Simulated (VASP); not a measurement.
# PbS (Immm) in VASP: relaxation of the atoms with PBEsol

Aim: the relaxation of the atoms of PbS with PBEsol.

Everything below comes from runs of VASP 6.6.1. Logs are shortened: lines on timing, memory, paths and dates and some standing lists are left out, and cuts for length are marked.

## Step 1: The cell of the first run

It takes space group Immm (No. 71, orthorhombic). Conventional cell: a = 4.133 Å, b = 4.200 Å, c = 5.845 Å, α = 90.00°, β = 90.00°, γ = 90.00°. Within 3.8 Å of Pb (site symmetry mmm) lie 6 S at 2.92 to 2.95 Å. S (site symmetry mmm) has 6 Pb at 2.92 to 2.95 Å within 3.8 Å.

## Step 2: Relaxation of the atoms, PBEsol (strained cell)

INCAR reads:

```
SYSTEM = PbS
PREC = Accurate
ENCUT = 450
EDIFF = 1E-7
ISMEAR = 0
SIGMA = 0.01
LREAL = .False.
LASPH = .True.
NELM = 120
ALGO = Normal
ISIF = 2
LWAVE = .False.
LCHARG = .False.
GGA = PS
IBRION = 2
NSW = 60
EDIFFG = -0.002
GGA_COMPAT = .False.
NELMIN = 4
```

KPOINTS reads:

```
regular mesh
0
Gamma
  10 10 10
  0 0 0
```

POSCAR reads:

```
PbS
1.0
    0.0236150859      2.9459819657      2.9223668798
    2.9459819657      0.0236150859      2.9223668798
    2.9695970516      2.9695970516      0.0000000000
Pb S
1 1
Direct
    0.0000000000      0.0000000000      0.0000000000
    0.5000000000      0.5000000000      0.5000000000
```

Potentials or basis: VASP PAW PBE potentials, release 64 (Pb_d, S).

The run is started by

```
> cat potpaw_PBE.64/Pb_d/POTCAR potpaw_PBE.64/S/POTCAR > POTCAR
> mpirun -np 1 vasp_std > vasp.out
```

OUTCAR:

```text
SYSTEM = PbS
   PREC = Accurate
   ENCUT = 450
   EDIFF = 1E-7
   ISMEAR = 0
   LREAL = .False.
   LASPH = .True.
   NELM = 120
   ISIF = 2
   GGA = PS
   IBRION = 2
   NSW = 60
   EDIFFG = -0.002
   NELMIN = 4

 ion  position               nearest neighbor table
   1  0.000  0.000  0.000-   2 2.92   2 2.92   2 2.95   2 2.95   2 2.95   2 2.95
   2  0.500  0.500  0.500-   1 2.92   1 2.92   1 2.95   1 2.95   1 2.95   1 2.95

  LATTYP: Found a body centered orthorhombic cell.
 ALAT       =     4.1328508756
 B/A-ratio  =     1.0161616162
 C/A-ratio  =     1.4142135624

  Lattice vectors:

 A1 = (   2.9459819657,   0.0236150859,  -2.9223668798)
 A2 = (  -2.9459819657,  -0.0236150859,  -2.9223668798)
 A3 = (   0.0236150859,   2.9459819657,   2.9223668798)

Analysis of symmetry for initial positions (statically):
=====================================================================
 Subroutine PRICEL returns:
 Original cell was already a primitive cell.

 Routine SETGRP: Setting up the symmetry group for a
 body centered orthorhombic supercell.

 Subroutine GETGRP returns: Found  8 space group operations
 (whereof  8 operations were pure point group operations)
 out of a pool of  8 trial point group operations.

The static configuration has the point symmetry D_2h.

Analysis of symmetry for dynamics (positions and initial velocities):
=====================================================================
 Subroutine PRICEL returns:
 Original cell was already a primitive cell.

 Routine SETGRP: Setting up the symmetry group for a
 body centered orthorhombic supercell.

 Subroutine GETGRP returns: Found  8 space group operations
 (whereof  8 operations were pure point group operations)
 out of a pool of  8 trial point group operations.

The dynamic configuration has the point symmetry D_2h.

 Subroutine INISYM returns: Found  8 space group operations
 (whereof  8 operations are pure point group operations),
 and found     1 'primitive' translations

----------------------------------------------------------------------------------------

                                     Primitive cell

  volume of cell :      50.7221

  direct lattice vectors                    reciprocal lattice vectors
     0.023615086  2.945981966  2.922366880    -0.171094192  0.171094192  0.171094192
     2.945981966  0.023615086  2.922366880     0.171094192 -0.171094192  0.171094192
     2.969597052  2.969597052  0.000000000     0.168373012  0.168373012 -0.171094192

[... 96 lines left out ...]
   EMIN   =  10.00;   EMAX   =-10.00  energy-range for DOS
   EFERMI =   0.00;   METHOD = LEGACY
   ISMEAR =     0;   SIGMA  =   0.01  broadening in eV -4-tet -1-fermi 0-gaus
   EFERMI_NEDOS =   21; number of points for ismear=-14 and -15
   IALGO  =     38    algorithm
   IMIX   =      4    mixing-type and parameters
     AMIX     =   0.40;   BMIX     =  1.00
     AMIX_MAG =   1.60;   BMIX_MAG =  1.00
  volume/ion in A,a.u.               =      25.36       171.14
  Fermi-wavevector in a.u.,A,eV,Ry     =   1.200473  2.268566 19.607847  1.441136
  Thomas-Fermi vector in A             =   2.336308
   LORBIT       =      0    0 simple, 1 ext, 2 COOP (PROOUT), +10 PAW based schemes
   GGA     = PS    functional components
   LHFCALC =     F    Hartree Fock is set to
   AEXX    =    0.0000 exact exchange contribution
   IVDW    =     0    specifies the selected vdW correction
   LEPSILON=     F    determine dielectric tensor
   LRPA    =     F    only Hartree local field effects (RPA)
 conjugate gradient relaxation of ions
 non-spin polarized calculation
 Gauss-broadening in eV      SIGMA  =   0.01
  energy-cutoff  :      450.00
  volume of cell :       50.72
 maximum number of plane-waves:      1113
 NGX is ok and might be reduce to    30

 number of electron      20.0000001 magnetization

 Free energy of the ion-electron system (eV)
  ---------------------------------------------------
  ext. energy  EPLUGINS =         0.00000000
  ---------------------------------------------------
  free energy    TOTEN  =        -9.45288741 eV

  energy without entropy =       -9.45288741  energy(sigma->0) =       -9.45288741

 E-fermi :   6.1653     XC(G=0): -10.0195

 val. band max:        6.1331210143   @ k =   0.0000   0.0000   0.5000
 cond. band min:       6.1974295219   @ k =   0.5000  -0.0000   0.0000
 fundamental gap:      0.0643085075
 Fermi energy:         6.1652735129

 k-point     1 :       0.0000    0.0000    0.0000
  band No.  band energies     occupation
      1     -10.7316      2.00000
      2     -10.7289      2.00000
      3     -10.7281      2.00000
      4     -10.7191      2.00000
      5     -10.7129      2.00000
      6      -7.7986      2.00000
      7       0.0582      2.00000
      8       3.7071      2.00000
      9       3.7159      2.00000
     10       3.8367      2.00000
     11      11.2431      0.00000
     12      11.2502      0.00000
     13      11.4325      0.00000
     14      12.5158      0.00000
[... 377 lines left out ...]
      1     -10.8416      2.00000
      2     -10.7502      2.00000
      3     -10.7014      2.00000
      4     -10.6773      2.00000
      5     -10.6693      2.00000
      6      -6.4198      2.00000
      7      -1.6796      2.00000
      8       2.2965      2.00000
      9       2.6748      2.00000
     10       3.0108      2.00000
     11       9.7601      0.00000
     12      10.1438      0.00000
     13      10.9696      0.00000
     14      11.4362      0.00000

 [... further k-points ...]

------------------------ aborting loop because EDIFF is reached ----------------------------------------

  FORCE on cell =-STRESS in cart. coord.  units (eV):
  Direction    XX          YY          ZZ          XY          YZ          ZX
  --------------------------------------------------------------------------------------
  -------------------------------------------------------------------------------------
  Total        0.1516975      0.1516975      0.5161275     -0.0997284      0.0000000      0.0000000
  in kB        4.7917257      4.7917257     16.3031147     -3.1501599      0.0000000      0.0000000
  external PRESSURE =       8.6288553 kB  Pullay stress =       0.0000000 kB

 VOLUME and BASIS-vectors are now :
 -----------------------------------------------------------------------------
  energy-cutoff  :      450.00
  volume of cell :       50.72
      direct lattice vectors                 reciprocal lattice vectors
     0.023615086  2.945981966  2.922366880    -0.171094192  0.171094192  0.171094192
     2.945981966  0.023615086  2.922366880     0.171094192 -0.171094192  0.171094192
     2.969597052  2.969597052  0.000000000     0.168373012  0.168373012 -0.171094192

 POSITION                                       TOTAL-FORCE (eV/Angst)
 -----------------------------------------------------------------------------------
      0.00000      0.00000      0.00000        -0.000000      0.000000      0.000000
      2.96960      2.96960      2.92237         0.000000     -0.000000      0.000000
 -----------------------------------------------------------------------------------
    total drift:                               -0.000000      0.000000      0.000000

  FREE ENERGIE OF THE ION-ELECTRON SYSTEM (eV)
  ---------------------------------------------------
  free  energy   TOTEN  =        -9.4528874139 eV

  energy  without entropy=       -9.4528874132  energy(sigma->0) =       -9.45288741

 reached required accuracy - stopping structural energy minimisation
```

OSZICAR:

```text
N       E                     dE             d eps       ncg     rms          rms(c)
DAV:   1     0.151682439753E+03    0.15168E+03   -0.91334E+03  4788   0.136E+03
DAV:   2     0.260632828048E+01   -0.14908E+03   -0.14566E+03  5124   0.344E+02
DAV:   3    -0.954013420739E+01   -0.12146E+02   -0.12020E+02  6232   0.102E+02
DAV:   4    -0.982799284733E+01   -0.28786E+00   -0.28770E+00  5386   0.187E+01
DAV:   5    -0.983861322679E+01   -0.10620E-01   -0.10620E-01  6800   0.343E+00    0.461E+00
DAV:   6    -0.945662561377E+01    0.38199E+00   -0.11508E+00  7368   0.918E+00    0.312E+00
DAV:   7    -0.945312204441E+01    0.35036E-02   -0.11816E-01  5180   0.206E+00    0.165E+00
DAV:   8    -0.945305088794E+01    0.71156E-04   -0.11190E-02  5508   0.133E+00    0.126E-01
DAV:   9    -0.945282397404E+01    0.22691E-03   -0.20122E-03  7478   0.441E-01    0.768E-02
DAV:  10    -0.945288863547E+01   -0.64661E-04   -0.17051E-04  5172   0.915E-02    0.332E-02
DAV:  11    -0.945288723930E+01    0.13962E-05   -0.27241E-05  6362   0.655E-02    0.100E-02
DAV:  12    -0.945288742946E+01   -0.19016E-06   -0.18990E-06  6324   0.181E-02    0.197E-03
DAV:  13    -0.945288741393E+01    0.15525E-07   -0.11994E-07  3282   0.399E-03
   1 F= -.94528874E+01 E0= -.94528874E+01  d E =-.945289E+01
```

Wall time 3.2 min (1 thread of Intel Xeon 8259CL, shared host); peak memory 0.25 GiB.

Results:

| Item | Value |
| --- | --- |
| Free energy | -9.4529 eV |
| Pressure after relaxing | 0.9 GPa |
| Band gap on the k mesh | 0.06 eV (least direct gap 0.13 eV) |

Final structure:
```
Pb S
1.0
     0.02362    2.94598    2.92237
     2.94598    0.02362    2.92237
     2.96960    2.96960    0.00000
Pb S
1 1
Direct
  0.00000 0.00000 0.00000
  0.50000 0.50000 0.50000
```

Levels at points of the mesh, in eV from the valence-band top:
| k point | band 6 | band 7 | band 8 | band 9 | band 10 | band 11 | band 12 | band 13 | band 14 |
| --- | --- | --- | --- | --- | --- | --- | --- | --- | --- |
| (0.00, 0.00, 0.00) | -13.93 | -6.07 | -2.43 | -2.42 | -2.30 | 5.11 | 5.12 | 5.30 | 6.38 |
| (0.50, 0.00, 0.00) | -12.58 | -9.11 | -2.00 | -1.96 | -0.06 | 0.06 | 1.66 | 1.77 | 8.47 |
| (0.50, 0.50, 0.00) | -12.06 | -7.38 | -5.58 | -3.81 | -3.65 | 3.51 | 5.61 | 5.65 | 5.66 |
| (0.00, 0.00, 0.50) | -12.60 | -9.17 | -1.95 | -1.93 | 0.00 | 0.15 | 1.81 | 1.81 | 8.45 |
| (0.50, 0.00, 0.50) | -12.11 | -7.34 | -5.57 | -3.76 | -3.67 | 3.54 | 5.45 | 5.67 | 5.79 |

Caveat: the cell differs from its parent crystal (strained cell); the PAW data sets were made with another functional, which shifts forces and pressure a little; spin-orbit coupling is left out, which moves the levels of the heavy elements. A k mesh can miss the band edges.
